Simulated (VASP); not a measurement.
Wanted: the native input for a VASP 6.6.1 run.

```yaml
Task: single point
Functional: PBE
Potentials_or_basis: VASP PAW PBE potentials, release 64 (As, Se)
Cutoff: 500 eV
k_mesh: 3 × 3 × 3
Occupations: gaussian, width 0.2 eV
Spin: no spin polarisation
Dipole_correction: no
Further_INCAR_settings: ALGO = Normal; EDIFF = 1e-06; NBANDS = 38
```

The structure of As3Se2 lies in POSCAR:

```
As3Se2
1.0
    5.3135219348      0.0000000000      0.0000000000
    0.0000000000      5.3135219348      0.0000000000
    0.0000000000      0.0000000000      8.3223228264
As Se
6 4
Direct
    0.5000000000      0.0000000000      0.7500000000
    0.5000000000      0.0000000000      0.2500000000
    0.0000000000      0.5000000000      0.7500000000
    0.0000000000      0.5000000000      0.2500000000
    0.0000000000      0.0000000000      0.7500000000
    0.0000000000      0.0000000000      0.2500000000
    0.6634677051      0.3365322949      0.0000000000
    0.3365322949      0.6634677051      0.0000000000
    0.3365322949      0.3365322949      0.5000000000
    0.6634677051      0.6634677051      0.5000000000
```

The cell was generated, and may not be a known phase.

These files were run (other wordings do the same):

INCAR

```
PREC = Accurate
ENCUT = 500
EDIFF = 1E-6
ISMEAR = 0
SIGMA = 0.2
LREAL = F
LASPH = T
NELM = 120
ALGO = Normal
ISIF = 2
LWAVE = F
LCHARG = F
GGA = PE
NBANDS = 38
GGA_COMPAT = F
```

KPOINTS

```
Automatic mesh
0
Gamma
  3 3 3
```

Potentials or basis: VASP PAW PBE potentials, release 64 (As, Se).

Launch:

```sh
$ cat potpaw_PBE.64/As/POTCAR potpaw_PBE.64/Se/POTCAR > POTCAR
$ mpirun -np 1 vasp_std > vasp.out
```

Results of the run:

The pressure is -0.2 GPa. The largest force is 0.009 eV/Å. The band gap on the k mesh is zero (bands 27 and 28 overlap by 0.51 eV).

Caveat: the k points lie up to 0.39 Å⁻¹ apart, too coarse for converged energies and pressures of a metal.

It took 38 s on 1 thread of Intel Xeon 8481C, with other jobs on the host, peak memory 0.3 GiB.
